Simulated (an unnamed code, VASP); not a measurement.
**Two plane-wave programs on PdBrCl**

```xyz
3
Lattice="3.6332 0.0000 0.0000 -1.8166 3.1464 0.0000 0.0000 0.0000 29.5066" Properties=species:S:1:pos:R:3 pbc="T T T"
Pd    0.0000    2.0976    8.3825
Br    0.0000    0.0000   10.1391
Cl    0.0000    0.0000    6.8705
```

Alike in both runs: functional PBE; k mesh 12 × 12 × 1; occupations gaussian, width 0.1 eV; collinear spin.

The unnamed code relaxed the structure, and its values are those at the end. VASP's run is a single point on that final structure, the one shown.

```csv
,VASP,unnamed code
version,VASP 6.6.1,unnamed code
potentials or method,"VASP PAW PBE potentials, release 64 (Pd, Br, Cl)","scalar-relativistic, plane waves, PAW"
plane-wave cutoff (eV),520,420
valence electrons in the cell,24,32
```

VASP gave:

| Quantity | Value |
| --- | --- |
| gap on the k mesh at the Fermi level (eV) | none |
| rms of the force components (eV/Å) | 0.006 |
| net moment per atom (μB) | 0.67 |
| size of the moment on the site where the two differ most (μB) | 0.33 |

What did the unnamed code give for the same quantities?

gap on the k mesh at the Fermi level (eV): none; rms of the force components (eV/Å): 0.001; net moment per atom (μB): 0.67; size of the moment on the site where the two differ most (μB): 0.35.

Site moments also hang on the region over which each program counts them. A gap of «none» marks a metal or a gap that the smearing closes. The functional is the same, so the differences come from potentials, cutoffs and numerics. VASP's potentials hold 24 valence electrons a cell and the unnamed code's 32, so a difference there can come from the potentials and not from the codes. The unnamed code's warnings: xc potential rough in thin density.

Time and hardware:

|  | unnamed code | VASP |
| --- | --- | --- |
| wall time | 5.0 min | not given |
| run on | 1 thread | 1 core |
| processor | Intel Xeon Platinum 8259CL (Skylake/Cascade Lake) | Intel Xeon 8259CL |
| launch command | `dft run input.yaml --threads 1 --pin off --max-ram 2048MiB --backend cpu --events-out ev --progress --plain --runs-dir out` | `mpirun -np 1 vasp_std > vasp.out` |

Each run was timed once on a host shared with other jobs, which can slow it. The unnamed code's time covers its whole relaxation, of 7 steps. The unnamed code was a development build.
